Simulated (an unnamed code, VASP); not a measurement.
**Zr: VASP beside the unnamed code**

INCAR

```
PREC = Accurate
ENCUT = 520
EDIFF = 1E-7
ISMEAR = 1
SIGMA = 0.6
LREAL = False
LASPH = True
NELM = 80
ALGO = Normal
ISIF = 2
LWAVE = False
LCHARG = False
NBANDS = 19
```

The input KPOINTS:

```
Automatic mesh
0
Gamma
  12 12 6
```

Contents of POSCAR:

```
Zr
1.0
    3.1439658570      0.0000000000      0.0000000000
   -1.5719829285      2.7227543008      0.0000000000
    0.0000000000      0.0000000000      5.0894642375
Zr
2
Direct
    0.3333333333      0.6666666667      0.2500000000
    0.6666666667      0.3333333333      0.7500000000
```

Input for the unnamed code:

```yaml
crystal:
  lattice:
    - [3.143965857, 0.0, 0.0]
    - [-1.5719829285, 2.7227543008, 0.0]
    - [0.0, 0.0, 5.0894642375]
  atoms:
    - { symbol: Zr, position: [0.3333333333, 0.6666666667, 0.25] }
    - { symbol: Zr, position: [0.6666666667, 0.3333333333, 0.75] }
hamiltonian:
  xc: lda
  pseudopotentials:
    kind: paw
    paw:
      Zr: "pseudopotentials/Zr.paw"
basis:
  ecutwfc: 420
  fft_grid_basis: typed
kpoints:
  mp_grid: { grid: [12, 12, 6], shift: [0, 0, 0] }
magnetization:
  spin_polarized: false
scf:
  occupations: { method: cold, width: 0.6 }
  lower_state_search: "off"
output:
  stress: true
```

Alike in both runs: task single point; functional LDA; k mesh 12 × 12 × 6; no spin polarisation.

|  | VASP | unnamed code |
| --- | --- | --- |
| version | VASP 6.6.1 | unnamed code |
| potentials or method | VASP PAW LDA potentials, release 64 (Zr_sv), cutoff 520 eV | plane waves (420 eV) with PAW, scalar-relativistic |
| occupations | methfessel-paxton of order 1, width 0.6 eV | cold, width 0.6 eV |
| valence electrons in the cell | 24 | 24 |

|  | VASP | unnamed code | unnamed code less VASP |
| --- | --- | --- | --- |
| pressure (GPa) | -0.2 | -0.3 | -0.16 |
| traceless stress, the component that is largest in VASP (GPa) | 0.21 | 0.29 | +0.081 |

LDA's correlation is that of Perdew and Zunger in VASP and of Perdew and Wang (1992) in the unnamed code.

Run times:

- unnamed code: 1.2 s of wall time on 2 threads of an Arm Neoverse V2, started by `dft run input.yaml --threads 2 --pin off --max-ram 5120MiB --backend cpu --events-out ev --progress --plain --runs-dir out`.

Each time is that of a single run on a shared host, so it is rough. A run may also have computed things that aren't shown. The unnamed code was a development build. These times show the scale of the cost.
